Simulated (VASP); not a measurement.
# TiH4 (C2/m) in VASP: a series of runs, part 2 of 2

VASP 6.6.1.

## (3) Single point, PBE

File INCAR:

```
SYSTEM = TiH4
PREC = Accurate
ENCUT = 520
EDIFF = 1E-6
ISMEAR = 0
SIGMA = 0.1
LREAL = .False.
LASPH = .True.
NELM = 80
ALGO = Normal
ISIF = 2
LWAVE = .False.
LCHARG = .False.
GGA = PE
NBANDS = 27
```

File KPOINTS:

```
regular mesh
0
Gamma
  6 6 4
  0 0 0
```

File POSCAR:

```
TiH4
1.0
    3.2083733612     -1.5010717660     -0.0132054472
    3.2083733612      1.5010717660     -0.0132054472
   -3.2129977710      0.0000000000      6.1982618702
Ti H
2 8
Direct
    0.3609835814      0.3609835814      0.7381826825
    0.6390164186      0.6390164186      0.2618173175
    0.8220093966      0.8220093966      0.8642742603
    0.9397642947      0.9397642947      0.2660119321
    0.6980046052      0.6980046052      0.5633641157
    0.3710281921      0.3710281921      0.0025224210
    0.6289718079      0.6289718079      0.9974775790
    0.3019953948      0.3019953948      0.4366358843
    0.0602357053      0.0602357053      0.7339880679
    0.1779906034      0.1779906034      0.1357257397
```

Potentials or basis: VASP PAW PBE potentials, release 64 (Ti_sv, H).

Launch:

```sh
cat potpaw_PBE.64/Ti_sv/POTCAR potpaw_PBE.64/H/POTCAR > POTCAR
mpirun -np 1 vasp_std > vasp.out
```

Run time: 38 s. Hardware: 1 thread of Intel Xeon 6975P-C (Granite Rapids), shared host; peak memory 0.22 GiB.

The run converged. Its results:

```
Free energy            : -43.6104 eV
Pressure               : -0.1 GPa
Largest force          : 0.009 eV/Å
Band gap on the k mesh : zero (bands 16 and 17 overlap by 1.17 eV)
```

Forces on the atoms (eV/Å):
```
Ti   0.001  0.000  0.009
Ti  -0.001  0.000 -0.009
H    0.008  0.000 -0.003
H    0.005  0.000  0.004
H   -0.005  0.000  0.000
H    0.002  0.000  0.008
H   -0.002  0.000 -0.008
H    0.005  0.000  0.000
H   -0.005  0.000 -0.004
H   -0.008  0.000  0.003
```

Stress tensor (GPa, compression positive):
```
-0.06  0.00  0.00
 0.00 -0.26  0.00
 0.00  0.00 -0.10
```

Levels at points of the mesh, in eV from the Fermi level:
| k point | band 13 | band 14 | band 15 | band 16 | band 17 | band 18 | band 19 | band 20 |
| --- | --- | --- | --- | --- | --- | --- | --- | --- |
| (0.00, 0.00, 0.00) | -2.28 | -2.15 | -2.05 | 0.86 | 0.90 | 1.27 | 1.28 | 1.52 |
| (0.50, 0.00, 0.00) | -4.25 | -3.90 | -3.10 | -1.95 | 1.00 | 1.37 | 1.43 | 2.04 |
| (0.50, 0.50, 0.00) | -4.42 | -2.89 | -1.99 | -1.14 | 0.71 | 1.69 | 1.81 | 1.91 |
| (0.00, 0.00, 0.50) | -2.45 | -2.40 | -0.97 | -0.26 | 0.75 | 0.90 | 1.04 | 1.98 |
| (0.50, 0.00, 0.50) | -4.51 | -4.13 | -2.77 | -1.83 | 0.68 | 1.36 | 1.52 | 1.90 |
| (0.50, 0.50, 0.50) | -4.90 | -3.95 | -2.95 | 0.59 | 1.11 | 1.38 | 1.74 | 1.77 |

Caveat: the k points lie up to 0.39 Å⁻¹ apart, too coarse for converged energies and pressures of a metal.

## (4) Relaxation of cell and atoms, PBE

File INCAR:

```
SYSTEM = TiH4
PREC = Accurate
ENCUT = 600
EDIFF = 1E-7
ISMEAR = 0
SIGMA = 0.1
LREAL = .FALSE.
LASPH = .TRUE.
NELM = 100
ALGO = Normal
ISIF = 3
LWAVE = .FALSE.
LCHARG = .FALSE.
GGA = PE
IBRION = 2
NSW = 90
EDIFFG = -0.04
```

File KPOINTS:

```
Automatic mesh
0
G
  6 6 4
  0 0 0
```

File POSCAR:

```
TiH4
1.0
    3.2011531073     -1.4939331201      0.0000000000
    3.2011531073      1.4939331201      0.0000000000
   -3.1801615724      0.0000000000      6.2210786343
Ti H
2 8
Direct
    0.3633804455      0.3633804455      0.7390557737
    0.6366195545      0.6366195545      0.2609442263
    0.8182324398      0.8182324398      0.8632181276
    0.9398971929      0.9398971929      0.2648962521
    0.6964715613      0.6964715613      0.5640859460
    0.3723978594      0.3723978594      0.0031880298
    0.6276021406      0.6276021406      0.9968119702
    0.3035284387      0.3035284387      0.4359140540
    0.0601028071      0.0601028071      0.7351037479
    0.1817675602      0.1817675602      0.1367818724
```

Launch:

```sh
cat potpaw_PBE.64/Ti_sv/POTCAR potpaw_PBE.64/H/POTCAR > POTCAR
mpirun -np 1 vasp_std > vasp.out
```

Wall time 65 s (1 thread of Intel Xeon 6975P-C (Granite Rapids), shared host); peak memory 0.23 GiB.

The run converged. Its results:

```yaml
Free_energy: -43.6115 eV
Relaxed_volume: 5.95 Å³/atom
Relaxed_cell: a = 3.533 Å, b = 3.533 Å, c = 6.983 Å, α = 114.40°, β = 114.40°, γ = 50.13°
Space_group_after_relaxing_to_0.1_Å: C2/m (No. 12)
Energy_gained_by_relaxing: 0.4 meV/atom
Ionic_steps: 2
Pressure_after_relaxing: 0.0 GPa
Largest_force_after_relaxing: 0.034 eV/Å
Band_gap_on_the_k_mesh: zero (bands 16 and 17 overlap by 1.19 eV)
```

Forces in eV/Å, atoms in the order of the input:
```
Ti  -0.030  0.000 -0.008
Ti   0.030  0.000  0.008
H    0.032  0.000  0.011
H   -0.008  0.000  0.011
H    0.030  0.000 -0.013
H    0.005  0.000 -0.005
H   -0.005  0.000  0.005
H   -0.030  0.000  0.013
H    0.008  0.000 -0.011
H   -0.032  0.000 -0.011
```

Stress tensor (GPa, compression positive):
```
 0.05  0.00 -0.34
 0.00  0.53  0.00
-0.34  0.00 -0.63
```

Step by step:
| step | energy change (eV) | largest force (eV/Å) | pressure (GPa) | volume (Å³) |
| --- | --- | --- | --- | --- |
| 1 | 0.0000 | 0.2023 | 0.07 | 59.50 |
| 2 | -0.0038 | 0.0340 | -0.01 | 59.52 |

Final structure:
```
Ti H
1.0
     3.19993   -1.49663   -0.00132
     3.19993    1.49663   -0.00132
    -3.18150    0.00000    6.21590
Ti H
2 8
Direct
  0.36168 0.36168 0.73820
  0.63832 0.63832 0.26180
  0.81857 0.81857 0.86338
  0.93933 0.93933 0.26494
  0.69684 0.69684 0.56411
  0.37217 0.37217 0.00291
  0.62783 0.62783 0.99709
  0.30316 0.30316 0.43589
  0.06067 0.06067 0.73506
  0.18143 0.18143 0.13662
```

Levels at points of the mesh, in eV from the Fermi level:
```csv
k point,band 12,band 13,band 14,band 15,band 16,band 17,band 18,band 19,band 20,band 21
"(0.00, 0.00, 0.00)",-3.74,-2.24,-2.11,-1.99,0.86,0.90,1.26,1.30,1.48,1.57
"(0.50, 0.00, 0.00)",-5.14,-4.29,-3.95,-3.14,-1.88,0.98,1.38,1.44,2.04,2.68
"(0.50, 0.50, 0.00)",-5.63,-4.41,-2.97,-2.09,-1.11,0.74,1.70,1.82,1.92,2.06
"(0.00, 0.00, 0.50)",-4.32,-2.41,-2.33,-0.93,-0.26,0.75,0.94,1.03,1.97,1.99
"(0.50, 0.00, 0.50)",-4.90,-4.54,-4.18,-2.79,-1.77,0.69,1.38,1.52,1.89,2.91
"(0.50, 0.50, 0.50)",-4.92,-4.88,-4.06,-2.97,0.57,1.14,1.40,1.74,1.78,1.82
```

Caveat: the k points lie up to 0.40 Å⁻¹ apart in the final cell, too coarse for converged energies and pressures of a metal.

## (5) Single point, PBE

File INCAR:

```
PREC = Accurate
ENCUT = 520
EDIFF = 1E-6
ISMEAR = 0
SIGMA = 0.1
LREAL = F
LASPH = T
NELM = 60
ALGO = Normal
ISIF = 2
LWAVE = F
LCHARG = T
GGA = PE
LELF = T
LVHAR = T
NBANDS = 27
```

File KPOINTS:

```
Automatic mesh
0
Gamma
  14 14 6
```

File POSCAR:

```
TiH4
1.0
    3.2241882640     -1.4943669406     -0.0018228173
    3.2241882640      1.4943669406     -0.0018228173
   -3.1974727441      0.0000000000      6.1886331671
Ti H
2 8
Direct
    0.3776389853      0.3776389853      0.7380683256
    0.6223610147      0.6223610147      0.2619316744
    0.0432126347      0.0432126347      0.8643241752
    0.3254722833      0.3254722833      0.2658956452
    0.8684920884      0.8684920884      0.5628494245
    0.6311238022      0.6311238022      0.0030176684
    0.3688761978      0.3688761978      0.9969823316
    0.1315079116      0.1315079116      0.4371505755
    0.6745277167      0.6745277167      0.7341043548
    0.9567873653      0.9567873653      0.1356758248
```

Launch:

```sh
cat potpaw_PBE.64/Ti_sv/POTCAR potpaw_PBE.64/H/POTCAR > POTCAR
mpirun -np 1 vasp_std > vasp.out
```

Run time: 4.2 min. Hardware: 1 thread of Intel Xeon 6975P-C (Granite Rapids), shared host; peak memory 0.51 GiB.

The run converged. Its results:

* Free energy: -43.6063 eV
* Pressure: -0.2 GPa
* Largest force: 0.010 eV/Å
* Band gap on the k mesh: zero (bands 16 and 17 overlap by 1.28 eV)

Forces in eV/Å, atoms in the order of the input:
```
Ti  -0.007  0.000 -0.008
Ti   0.007  0.000  0.008
H    0.004  0.000  0.004
H   -0.001  0.000 -0.001
H    0.003  0.000 -0.003
H    0.003  0.000  0.001
H   -0.003  0.000 -0.001
H   -0.003  0.000  0.003
H    0.001  0.000  0.001
H   -0.004  0.000 -0.004
```

Levels at points of the mesh, in eV from the Fermi level:
```tsv
k point	band 12	band 13	band 14	band 15	band 16	band 17	band 18	band 19	band 20	band 21
(0.00, 0.00, 0.00)	-3.71	-2.34	-2.24	-2.08	0.87	0.91	1.22	1.27	1.51	1.54
(0.50, 0.00, 0.00)	-4.87	-4.52	-4.17	-2.82	-1.87	0.64	1.32	1.48	1.87	2.89
(0.50, 0.50, 0.00)	-5.69	-4.41	-2.93	-2.08	-1.18	0.71	1.67	1.79	1.90	2.00
(0.00, 0.00, 0.50)	-4.27	-2.53	-2.44	-1.01	-0.37	0.77	0.90	1.04	1.96	2.01
(0.50, 0.00, 0.50)	-5.15	-4.28	-3.95	-3.14	-1.99	0.97	1.33	1.39	2.01	2.68
(0.50, 0.50, 0.50)	-4.96	-4.93	-4.01	-2.97	0.55	1.11	1.37	1.72	1.75	1.79
```

## (6) Summary

| task | cell | k mesh | cutoff (eV) | gap on the mesh (eV) | pressure (GPa) | largest force (eV/Å) |
| --- | --- | --- | --- | --- | --- | --- |
| single point | a = 3.533, b = 3.533, c = 6.987 Å, angles 114.4, 114.4, 50.0°, 10 atoms, atomic positions A | 6 × 6 × 4 | 520 | none | -0.1 | 0.20 |
| single point | a = 3.542, b = 3.542, c = 6.982 Å, angles 114.8, 114.8, 50.1°, 10 atoms, atomic positions B | 6 × 6 × 4 | 520 | none | -0.1 | 0.01 |
| relaxation of cell and atoms | relaxed from a = 3.533, b = 3.533, c = 6.987 Å, angles 114.4, 114.4, 50.0°, 10 atoms, atomic positions A | 6 × 6 × 4 | 600 | none | 0.0 | 0.03 |
| single point | a = 3.554, b = 3.554, c = 6.966 Å, angles 114.6, 114.6, 49.7°, 10 atoms, atomic positions C | 14 × 14 × 6 | 520 | none | -0.2 | 0.01 |

Alike in all rows: level PBE; potentials or basis VASP PAW PBE potentials, release 64 (Ti_sv, H); no spin polarisation; smearing gaussian 0.1 eV.

Caveats: some runs use coarse meshes.

Total energies depend on the potentials used, so only differences within one code and one set of settings carry meaning.
